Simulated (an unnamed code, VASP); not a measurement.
## Bi: VASP beside the unnamed code

Contents of INCAR:

```
ALGO     = Normal         # electronic algorithm
EDIFF    = 1E-8           # SCF threshold, eV
ENCUT    = 520            # plane-wave cutoff, eV
GGA      = PS             # functional
ISIF     = 2              # what is computed and relaxed
ISMEAR   = -1             # smearing method
LASPH    = True           # aspherical terms in the spheres
LCHARG   = False          # write CHGCAR
LEFG     = True         
LREAL    = False          # projectors in reciprocal space
LWAVE    = False          # write WAVECAR
NBANDS   = 22             # bands
NELM     = 60             # most SCF steps
PREC     = Accurate       # precision mode
SIGMA    = 0.08           # smearing width, eV
```

The input KPOINTS:

```
k-points
0
Gamma
  9 9 3
```

The input POSCAR:

```
Bi
1.0
    4.5390002997     -0.0226950015     -0.0226950015
   -2.2891545977      3.9422370682     -0.0083069471
   -0.0591450000     -0.0591450000     11.8290000000
Bi
2
Direct
    0.3333333333      0.6666666667      0.2500000000
    0.6666666667      0.3333333333      0.7500000000
```

Input for the unnamed code:

```yaml
crystal:
  lattice:
    - [4.5390002997, -0.0226950015, -0.0226950015]
    - [-2.2891545977, 3.9422370682, -0.0083069471]
    - [-0.059145, -0.059145, 11.829]
  atoms:
    - { symbol: Bi, position: [0.3333333333, 0.6666666667, 0.25] }
    - { symbol: Bi, position: [0.6666666667, 0.3333333333, 0.75] }
kpoints:
  mp_grid: { grid: [9, 9, 3] }
scf:
  occupations: { method: fermi_dirac, width: 0.08 }
hamiltonian:
  xc: pbesol
  pseudopotentials: { kind: all_electron, datasets: crystal }
output:
  forces: true
  stress: true
  eigenvalues: true
  efg: { contact_densities: true }
```

Change from the starting cell: equal xy, yz and zx shear strains of -1 %, crystal datasets.

Alike in both runs: task electric field gradients; functional PBEsol; k mesh 9 × 9 × 3; occupations fermi-dirac, width 0.08 eV; no spin polarisation.

|  | VASP | unnamed code |
| --- | --- | --- |
| version | VASP 6.6.1 | unnamed code |
| potentials or method | VASP PAW PBE potentials, release 64 (Bi_d), cutoff 520 eV | all-electron PAW with datasets made for the crystal, scalar-relativistic |

```csv
,VASP,unnamed code,unnamed code less VASP
pressure (GPa),-3.5,-3.4,+0.02
"traceless stress, the component that is largest in VASP (GPa)",3.08,3.08,-0.001
size of Vzz on the site where it differs most (V/Å²),225.6,224.1,-1.51
```

VASP's potentials were made for PBE, not for PBEsol. The unnamed code ran all-electron here, and VASP with PAW potentials. The unnamed code's warnings: printed levels off.

Spin-orbit coupling is off throughout.

Cost of the runs:

- unnamed code: 35 s of wall time on 1 thread of an Intel Xeon Platinum 8488C (Sapphire Rapids), started by `dft run input.yaml --threads 1 --pin off --max-ram 3072MiB --backend cpu --events-out ev --progress --plain --runs-dir out`.

Each run was timed once on a host shared with other jobs, which can slow it. A run may also have computed things that aren't shown. The unnamed code was a development build.
